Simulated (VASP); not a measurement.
# CsH in VASP: a series of runs, part 2 of 2

VASP 6.6.1.

## (5) Single point, PBE

This run uses another cell than the first one, of 42.70 Å³/atom.

INCAR reads:

```
SYSTEM = CsH
  ALGO = Normal
  EDIFF = 1E-6
  ENCUT = 500
  GGA = PE
  GGA_COMPAT = .False.
  ISIF = 2
  ISMEAR = 0
  LASPH = .True.
  LCHARG = .False.
  LREAL = .False.
  LWAVE = .False.
  NBANDS = 12
  NELM = 120
  PREC = Accurate
  SIGMA = 0.01
```

KPOINTS reads:

```
k-points
0
Gamma
  4 4 4
  0 0 0
```

POSCAR reads:

```
CsH
1.0
    0.0000000000      3.4951746170      3.4951746170
    3.4951746170      0.0000000000      3.4951746170
    3.4951746170      3.4951746170      0.0000000000
Cs H
1 1
Direct
    0.0000000000      0.0000000000      0.0000000000
    0.2500000000      0.2500000000      0.2500000000
```

Potentials or basis: VASP PAW PBE potentials, release 64 (Cs_sv, H).

Command:

```bash
$ cat potpaw_PBE.64/Cs_sv/POTCAR potpaw_PBE.64/H/POTCAR > POTCAR
$ mpirun -np 1 vasp_std > vasp.out
```

OUTCAR:

```text
SYSTEM = CsH
   EDIFF = 1E-6
   ENCUT = 500
   GGA = PE
   ISIF = 2
   ISMEAR = 0
   LASPH = .True.
   LREAL = .False.
   NELM = 120
   PREC = Accurate

 ion  position               nearest neighbor table
   1  0.000  0.000  0.000-
   2  0.250  0.250  0.250-

  LATTYP: Found a face centered cubic cell.
 ALAT       =     6.9903492340

  Lattice vectors:

 A1 = (   0.0000000000,   3.4951746170,   3.4951746170)
 A2 = (   3.4951746170,   0.0000000000,   3.4951746170)
 A3 = (   3.4951746170,   3.4951746170,   0.0000000000)

Analysis of symmetry for initial positions (statically):
=====================================================================
 Subroutine PRICEL returns:
 Original cell was already a primitive cell.

 Routine SETGRP: Setting up the symmetry group for a
 face centered cubic supercell.

 Subroutine GETGRP returns: Found 24 space group operations
 (whereof 24 operations were pure point group operations)
 out of a pool of 48 trial point group operations.

The static configuration has the point symmetry T_d .

Analysis of symmetry for dynamics (positions and initial velocities):
=====================================================================
 Subroutine PRICEL returns:
 Original cell was already a primitive cell.

 Routine SETGRP: Setting up the symmetry group for a
 face centered cubic supercell.

 Subroutine GETGRP returns: Found 24 space group operations
 (whereof 24 operations were pure point group operations)
 out of a pool of 48 trial point group operations.

The dynamic configuration has the point symmetry T_d .

 Subroutine INISYM returns: Found 24 space group operations
 (whereof 24 operations are pure point group operations),
 and found     1 'primitive' translations

----------------------------------------------------------------------------------------

                                     Primitive cell

  volume of cell :      85.3958

  direct lattice vectors                    reciprocal lattice vectors
     0.000000000  3.495174617  3.495174617    -0.143054369  0.143054369  0.143054369
     3.495174617  0.000000000  3.495174617     0.143054369 -0.143054369  0.143054369
     3.495174617  3.495174617  0.000000000     0.143054369  0.143054369 -0.143054369

  length of vectors
     4.942923346  4.942923346  4.942923346     0.247777436  0.247777436  0.247777436

  position of ions in fractional coordinates (direct lattice)
     0.000000000  0.000000000  0.000000000
     0.250000000  0.250000000  0.250000000

  ion indices of the primitive-cell ions
   primitive index   ion index
                 1           1
                 2           2

----------------------------------------------------------------------------------------

 KPOINTS: k-points

Automatic generation of k-mesh.
 Grid dimensions read from file:
 generate k-points for:    4    4    4

 Generating k-lattice:

  Cartesian coordinates                     Fractional coordinates (reciprocal lattice)
    -0.035763592  0.035763592  0.035763592     0.250000000  0.000000000  0.000000000
     0.035763592 -0.035763592  0.035763592     0.000000000  0.250000000  0.000000000
     0.035763592  0.035763592 -0.035763592     0.000000000  0.000000000  0.250000000

  Length of vectors
     0.061944359  0.061944359  0.061944359

  Shift w.r.t. Gamma in fractional coordinates (k-lattice)
     0.000000000  0.000000000  0.000000000

 Subroutine IBZKPT returns following result:
 ===========================================

 Found      8 irreducible k-points:

 Following reciprocal coordinates:
            Coordinates               Weight
  0.000000  0.000000  0.000000      1.000000
  0.250000  0.000000  0.000000      8.000000
  0.500000  0.000000  0.000000      4.000000
  0.250000  0.250000  0.000000      6.000000
  0.500000  0.250000  0.000000     24.000000
 -0.250000  0.250000  0.000000     12.000000
  0.500000  0.500000  0.000000      3.000000
 -0.250000  0.500000  0.250000      6.000000
   k-points           NKPTS =      8   k-points in BZ     NKDIM =      8   number of bands    NBANDS=     12
   number of dos      NEDOS =    301   number of ions     NIONS =      2
   total plane-waves  NPLWV =  46656
   dimension x,y,z NGX =    36 NGY =   36 NGZ =   36
   dimension x,y,z NGXF=    72 NGYF=   72 NGZF=   72
   ions per type =               1   1
   NGX,Y,Z   is equivalent  to a cutoff of  12.11, 12.11, 12.11 a.u.
   NGXF,Y,Z  is equivalent  to a cutoff of  24.22, 24.22, 24.22 a.u.
 SYSTEM =  CsH
   PREC   = accura    normal or accurate (medium, high low for compatibility)
   ISTART =      0    job   : 0-new  1-cont  2-samecut
   ICHARG =      2    charge: 1-file 2-atom 10-const
   ISPIN  =      1    spin polarized calculation?
   LNONCOLLINEAR =      F non collinear calculations
   LSORBIT =      F    spin-orbit coupling
   LASPH  =      T    aspherical Exc in radial PAW
   ENCUT  =  500.0 eV  36.75 Ry    6.06 a.u.   9.01  9.01  9.01*2*pi/ulx,y,z
   NELM   =    120;   NELMIN=  2; NELMDL= -5     # of ELM steps
   EDIFF  = 0.1E-05   stopping-criterion for ELM
   LREAL  =      F    real-space projection
   EDIFFG = 0.1E-04   stopping-criterion for IOM
   NSW    =      0    number of steps for IOM
   IBRION =     -1    ionic relax: 0-MD 1-quasi-New 2-CG
   NFREE  =      0    steps in history (QN), initial steepest desc. (CG)
   ISIF   =      2    stress and relaxation
   ISYM   =      2    0-nonsym 1-usesym 2-fastsym
   POTIM  = 0.5000    time-step for ionic-motion
   TEBEG  =    0.0;   TEEND  =   0.0 temperature during run
   PSTRESS=    0.0 pullay stress
   NELECT =      10.0000    total number of electrons
   NUPDOWN=      -1.0000    fix difference up-down
   EMIN   =  10.00;   EMAX   =-10.00  energy-range for DOS
   EFERMI =   0.00;   METHOD = LEGACY
   ISMEAR =     0;   SIGMA  =   0.01  broadening in eV -4-tet -1-fermi 0-gaus
   EFERMI_NEDOS =   21; number of points for ismear=-14 and -15
   IALGO  =     38    algorithm
   IMIX   =      4    mixing-type and parameters
     AMIX     =   0.40;   BMIX     =  1.00
     AMIX_MAG =   1.60;   BMIX_MAG =  1.00
  volume/ion in A,a.u.               =      42.70       288.14
  Fermi-wavevector in a.u.,A,eV,Ry     =   0.800933  1.513543  8.728042  0.641493
  Thomas-Fermi vector in A             =   1.908323
   LORBIT       =      0    0 simple, 1 ext, 2 COOP (PROOUT), +10 PAW based schemes
   GGA     = PE    functional components
   LHFCALC =     F    Hartree Fock is set to
   AEXX    =    0.0000 exact exchange contribution
   IVDW    =     0    specifies the selected vdW correction
   LEPSILON=     F    determine dielectric tensor
   LRPA    =     F    only Hartree local field effects (RPA)
 non-spin polarized calculation
 Gauss-broadening in eV      SIGMA  =   0.01
  energy-cutoff  :      500.00
  volume of cell :       85.40
 maximum number of plane-waves:      2200
   NGX = 17   NGY = 17   NGZ = 17

 number of electron      10.0000000 magnetization

 number of electron       9.9999998 magnetization

 Free energy of the ion-electron system (eV)
  ---------------------------------------------------
  ext. energy  EPLUGINS =         0.00000000
  ---------------------------------------------------
  free energy    TOTEN  =        -4.44384097 eV

  energy without entropy =       -4.44384097  energy(sigma->0) =       -4.44384097

 E-fermi :  -0.9449     XC(G=0):  -6.0517

 val. band max:       -0.9965290145   @ k =  -0.2500   0.5000   0.2500
 cond. band min:       1.8716052654   @ k =   0.5000   0.5000   0.0000
 fundamental gap:      2.8681342800
 Fermi energy:        -0.9449461987

 k-point     1 :       0.0000    0.0000    0.0000
  band No.  band energies     occupation
      1     -22.1224      2.00000
      2      -8.7963      2.00000
      3      -8.7963      2.00000
      4      -8.7963      2.00000
      5      -2.0541      2.00000
      6       3.2143      0.00000
      7       4.0809      0.00000
      8       4.0809      0.00000
      9       4.0809      0.00000
     10       5.6324      0.00000
     11       5.6324      0.00000
     12       9.0141      0.00000
[... 91 lines left out ...]
 k-point     8 :      -0.2500    0.5000    0.2500
  band No.  band energies     occupation
      1     -22.0884      2.00000
      2      -9.0834      2.00000
      3      -9.0284      2.00000
      4      -8.9300      2.00000
      5      -0.9965      2.00000
      6       2.5418      0.00000
      7       3.2661      0.00000
      8       4.1626      0.00000
      9       6.8428      0.00000
     10       6.9533      0.00000
     11       7.0117      0.00000
     12       7.1193      0.00000

------------------------ aborting loop because EDIFF is reached ----------------------------------------

  FORCE on cell =-STRESS in cart. coord.  units (eV):
  Direction    XX          YY          ZZ          XY          YZ          ZX
  --------------------------------------------------------------------------------------
  -------------------------------------------------------------------------------------
  Total        0.0092988      0.0092988      0.0092988      0.0000000      0.0000000      0.0000000
  in kB        0.1744615      0.1744615      0.1744615      0.0000000      0.0000000      0.0000000
  external PRESSURE =       0.1744615 kB  Pullay stress =       0.0000000 kB

 VOLUME and BASIS-vectors are now :
 -----------------------------------------------------------------------------
  energy-cutoff  :      500.00
  volume of cell :       85.40
      direct lattice vectors                 reciprocal lattice vectors
     0.000000000  3.495174617  3.495174617    -0.143054369  0.143054369  0.143054369
     3.495174617  0.000000000  3.495174617     0.143054369 -0.143054369  0.143054369
     3.495174617  3.495174617  0.000000000     0.143054369  0.143054369 -0.143054369

 POSITION                                       TOTAL-FORCE (eV/Angst)
 -----------------------------------------------------------------------------------
      0.00000      0.00000      0.00000         0.000000     -0.000000      0.000000
      1.74759      1.74759      1.74759         0.000000      0.000000     -0.000000
 -----------------------------------------------------------------------------------
    total drift:                                0.000000      0.000000      0.000000

  FREE ENERGIE OF THE ION-ELECTRON SYSTEM (eV)
  ---------------------------------------------------
  free  energy   TOTEN  =        -4.4438409669 eV

  energy  without entropy=       -4.4438409669  energy(sigma->0) =       -4.44384097
```

stdout:

```text
POSCAR found type information on POSCAR CsH
 POSCAR found :  2 types and       2 ions
 scaLAPACK will be used
 LDA part: xc-table for (Slater+PW92), standard interpolation
 POSCAR, INCAR and KPOINTS ok, starting setup
 FFT: planning ... GRIDC
 FFT: planning ... GRID_SOFT
 FFT: planning ... GRID
 WAVECAR not read
 entering main loop
```

Wall time 11 s (1 thread of Intel Xeon (Emerald Rapids), shared host); peak memory 0.2 GiB.

Results:

```
Free energy            : -4.4438 eV
Pressure               : 0.0 GPa
Band gap on the k mesh : 2.87 eV (least direct gap 2.91 eV)
```

Levels at points of the mesh, in eV from the valence-band top:
| k point | band 3 | band 4 | band 5 | band 6 | band 7 | band 8 |
| --- | --- | --- | --- | --- | --- | --- |
| (0.00, 0.00, 0.00) | -7.80 | -7.80 | -1.06 | 4.21 | 5.08 | 5.08 |
| (0.50, 0.00, 0.00) | -7.85 | -7.85 | -0.29 | 3.64 | 5.01 | 5.01 |
| (0.50, 0.50, 0.00) | -7.93 | -7.93 | -0.04 | 2.87 | 4.34 | 7.60 |

Caveat: the structure was generated, so it needn't be the stable form of CsH; spin-orbit coupling is left out, which moves the levels of the heavy elements.

## (6) Single point, PBE (strain -2.0%)

INCAR reads:

```
ALGO     = Normal         # electronic algorithm
EDIFF    = 1E-6           # SCF threshold, eV
ENCUT    = 500            # plane-wave cutoff, eV
GGA      = PE             # functional
GGA_COMPAT= False        
ISIF     = 2              # what is computed and relaxed
ISMEAR   = -1             # smearing method
LASPH    = True           # aspherical terms in the spheres
LCHARG   = False          # write CHGCAR
LREAL    = False          # projectors in reciprocal space
LWAVE    = False          # write WAVECAR
NBANDS   = 12             # bands
NELM     = 120            # most SCF steps
PREC     = Accurate       # precision mode
SIGMA    = 0.02           # smearing width, eV
```

KPOINTS reads:

```
k-points
0
Gamma
  6 6 6
```

POSCAR reads:

```
CsH
1.0
    0.0000000000      3.4252711247      3.4252711247
    3.4252711247      0.0000000000      3.4252711247
    3.4252711247      3.4252711247      0.0000000000
Cs H
1 1
Direct
    0.0000000000      0.0000000000      0.0000000000
    0.2500000000      0.2500000000      0.2500000000
```

Potentials or basis: VASP PAW PBE potentials, release 64 (Cs_sv, H).

Command:

```bash
$ cat potpaw_PBE.64/Cs_sv/POTCAR potpaw_PBE.64/H/POTCAR > POTCAR
$ mpirun -np 1 vasp_std > vasp.out
```

It took 19 s on 1 thread of Intel Xeon (Emerald Rapids), shared host; peak memory 0.21 GiB.

The run converged. Its results:

```
Free energy            : -4.4356 eV
Pressure               : 0.5 GPa
Band gap on the k mesh : 2.84 eV (least direct gap 2.88 eV)
```

Levels at points of the mesh, in eV from the valence-band top:
| k point | band 2 | band 3 | band 4 | band 5 | band 6 | band 7 | band 8 | band 9 |
| --- | --- | --- | --- | --- | --- | --- | --- | --- |
| (0.00, 0.00, 0.00) | -7.70 | -7.70 | -7.70 | -1.11 | 4.32 | 5.14 | 5.14 | 5.14 |
| (0.50, 0.00, 0.00) | -8.18 | -7.76 | -7.76 | -0.31 | 3.76 | 5.07 | 5.07 | 6.54 |
| (0.50, 0.50, 0.00) | -8.16 | -7.85 | -7.85 | -0.04 | 2.84 | 4.44 | 7.86 | 7.86 |

Caveat: the cell differs from its parent crystal (strain -2.0%); the structure was generated, so it needn't be the stable form of CsH; spin-orbit coupling is left out, which moves the levels of the heavy elements. A k mesh can miss the band edges.

## (7) Single point, PBE (epitaxial xy strain -0.5%)

INCAR reads:

```
PREC = Accurate
ENCUT = 500
EDIFF = 1E-6
ISMEAR = -1
SIGMA = 0.02
LREAL = F
LASPH = T
NELM = 120
ALGO = Normal
ISIF = 2
LWAVE = F
LCHARG = T
GGA = PE
LELF = T
LVHAR = T
NBANDS = 12
GGA_COMPAT = F
```

KPOINTS reads:

```
Automatic mesh
0
Gamma
  6 6 6
```

POSCAR reads:

```
CsH
1.0
    0.0000000000      3.4776987439      3.5352038094
    3.4776987439      0.0000000000      3.5352038094
    3.4776987439      3.4776987439      0.0000000000
Cs H
1 1
Direct
    0.0000000000      0.0000000000      0.0000000000
    0.2500000000      0.2500000000      0.2500000000
```

Command:

```bash
$ cat potpaw_PBE.64/Cs_sv/POTCAR potpaw_PBE.64/H/POTCAR > POTCAR
$ mpirun -np 1 vasp_std > vasp.out
```

It took 38 s on 1 thread of Intel Xeon 8481C, shared host; peak memory 0.21 GiB.

It converged, with:

* Free energy: -4.4439 eV
* Pressure: 0.0 GPa
* Band gap on the k mesh: 2.86 eV (least direct gap 2.88 eV)

Levels at points of the mesh, in eV from the valence-band top:
| k point | band 1 | band 2 | band 3 | band 4 | band 5 | band 6 | band 7 | band 8 | band 9 | band 10 |
| --- | --- | --- | --- | --- | --- | --- | --- | --- | --- | --- |
| (0.00, 0.00, 0.00) | -21.12 | -7.80 | -7.80 | -7.80 | -1.05 | 4.21 | 5.04 | 5.10 | 5.10 | 6.57 |
| (0.50, 0.00, 0.00) | -21.10 | -8.19 | -7.85 | -7.84 | -0.29 | 3.64 | 4.97 | 5.06 | 6.39 | 7.63 |
| (0.50, 0.50, 0.00) | -21.09 | -8.18 | -7.92 | -7.92 | -0.02 | 2.86 | 4.31 | 7.64 | 7.64 | 7.72 |
| (0.50, 0.00, 0.50) | -21.09 | -8.18 | -7.94 | -7.92 | -0.04 | 2.88 | 4.36 | 7.55 | 7.60 | 7.71 |

Caveat: the cell differs from its parent crystal (epitaxial xy strain -0.5%); the structure was generated, so it needn't be the stable form of CsH; spin-orbit coupling is left out, which moves the levels of the heavy elements.

## (8) The runs side by side

| level | cell | k mesh | cutoff (eV) | smearing | grid for exact exchange (PRECFOCK) | share of exact exchange | screening parameter | gap on the mesh (eV) | pressure (GPa) |
| --- | --- | --- | --- | --- | --- | --- | --- | --- | --- |
| HSE06 | a = 4.844 Å, angles 60.0°, 2 atoms | 4 × 4 × 4 | 520 | gaussian 0.01 eV | Normal | 0.25 | 0.2079 1/Å | 3.75 | 0.4 |
| HSE06 | a = 4.943 Å, angles 60.0°, 2 atoms | 4 × 4 × 4 | 520 | gaussian 0.01 eV | Normal | 0.25 | 0.2079 1/Å | 3.78 | 0.0 |
| HSE06 | a = 4.926 Å, angles 60.2°, 2 atoms | 4 × 4 × 4 | 520 | gaussian 0.01 eV | Normal | 0.25 | 0.2079 1/Å | 3.78 | 0.0 |
| PBE | a = 4.943 Å, angles 60.0°, 2 atoms | 4 × 4 × 4 | 500 | gaussian 0.01 eV | - | - | - | 2.87 | 0.0 |
| PBE | a = 4.844 Å, angles 60.0°, 2 atoms | 6 × 6 × 6 | 500 | fermi-dirac 0.02 eV | - | - | - | 2.84 | 0.5 |
| PBE | a = 4.959, b = 4.959, c = 4.918 Å, angles 60.3, 60.3, 59.5°, 2 atoms | 6 × 6 × 6 | 500 | fermi-dirac 0.02 eV | - | - | - | 2.86 | 0.0 |

Alike in all rows: task single point; potentials or basis VASP PAW PBE potentials, release 64 (Cs_sv, H); no spin polarisation.

Caveats: the structure was generated, so it needn't be the stable form of CsH; spin-orbit coupling is left out, which moves the levels of the heavy elements; the PAW data sets were made with another functional, which shifts forces and pressure a little (at least some runs).

Total energies depend on the potentials used, so only differences within one code and one set of settings carry meaning.
